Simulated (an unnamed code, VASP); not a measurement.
ZnSn2N2: VASP beside the unnamed code

The input INCAR:

```
ALGO     = Fast           # electronic algorithm
EDIFF    = 1E-6           # SCF threshold, eV
EDIFFG   = -0.04          # ionic threshold
ENCUT    = 600            # plane-wave cutoff, eV
GGA      = PE             # functional
IBRION   = 2              # ionic algorithm
ISIF     = 3              # what is computed and relaxed
ISMEAR   = 0              # smearing method
LASPH    = T              # aspherical terms in the spheres
LCHARG   = F              # write CHGCAR
LREAL    = F              # projectors in reciprocal space
LWAVE    = F              # write WAVECAR
NELM     = 100            # most SCF steps
NSW      = 90             # ionic steps
PREC     = Accurate       # precision mode
SIGMA    = 0.1            # smearing width, eV
```

KPOINTS

```
k-points
0
Gamma
  4 4 4
```

Contents of POSCAR:

```
ZnSn2N2
1.0
    4.2683893500      0.0000000000      0.0000000000
    0.0000000000      4.2683893500      0.0000000000
    0.0000000000      0.0000000000      6.0351729600
Zn Sn N
1 2 2
Direct
    0.5000000000      0.5000000000      0.6187840700
    0.5000000000      0.0000000000      0.0466982800
    0.0000000000      0.5000000000      0.0466982800
    0.5000000000      0.5000000000      0.9857253000
    0.0000000000      0.0000000000      0.8028335400
```

Input for the unnamed code:

```yaml
crystal:
  lattice:
    - [4.26838935, 0.0, 0.0]
    - [0.0, 4.26838935, 0.0]
    - [0.0, 0.0, 6.03517296]
  atoms:
    - { symbol: Zn, position: [0.5, 0.5, 0.61878407] }
    - { symbol: Sn, position: [0.5, 0.0, 0.04669828] }
    - { symbol: Sn, position: [0.0, 0.5, 0.04669828] }
    - { symbol: "N", position: [0.5, 0.5, 0.9857253] }
    - { symbol: "N", position: [0.0, 0.0, 0.80283354] }
basis:
  ecutwfc: 420
kpoints:
  mp_grid: { grid: [4, 4, 4] }
hamiltonian:
  xc: pbe
scf:
  occupations: { method: gaussian, width: 0.1 }
  lower_state_search: "off"
output:
  forces: true
  stress: true
  eigenvalues: true
relax:
  adjacent_minimum: "off"
  f_tol: 0.04
  max_steps: 70
  cell: { stress_tol: 0.4 }
```

Alike in both runs: task relaxation of cell and atoms; functional PBE; k mesh 4 × 4 × 4; occupations gaussian, width 0.1 eV; no spin polarisation.

|  | VASP | unnamed code |
| --- | --- | --- |
| version | VASP 6.6.1 | unnamed code |
| potentials or method | VASP PAW PBE potentials, release 64 (Zn, Sn_d, N) | scalar-relativistic, plane waves, PAW |
| plane-wave cutoff (eV) | 600 | 420 |
| valence electrons in the cell | 50 | 50 |

The unnamed code gave:

```
gap on the k mesh at the Fermi level, each at its own relaxed structure (eV)  : none
relaxed volume (Å³/atom)                                                      : 18.87
relaxed length of the cell vector where the two differ most in proportion (Å) : 5.001
```

Q: What did VASP give for the same quantities?

A: gap on the k mesh at the Fermi level, each at its own relaxed structure (eV): none; relaxed volume (Å³/atom): 18.83; relaxed length of the cell vector where the two differ most in proportion (Å): 4.981.

A gap of «none» marks a metal or a gap that the smearing closes.

The k mesh is coarse, so the values compare programs but aren't converged.

Cost of the runs:

- unnamed code: 30 s of wall time on 1 thread of an Intel Xeon 6975P-C (Granite Rapids), started by `dft run input.yaml --threads 1 --pin off --max-ram 2560MiB --backend cpu --events-out ev --progress --plain --runs-dir out`.

Each run was timed once on a shared host, so it is rough. The unnamed code's time covers its whole relaxation, of 9 steps. The unnamed code was a development build.
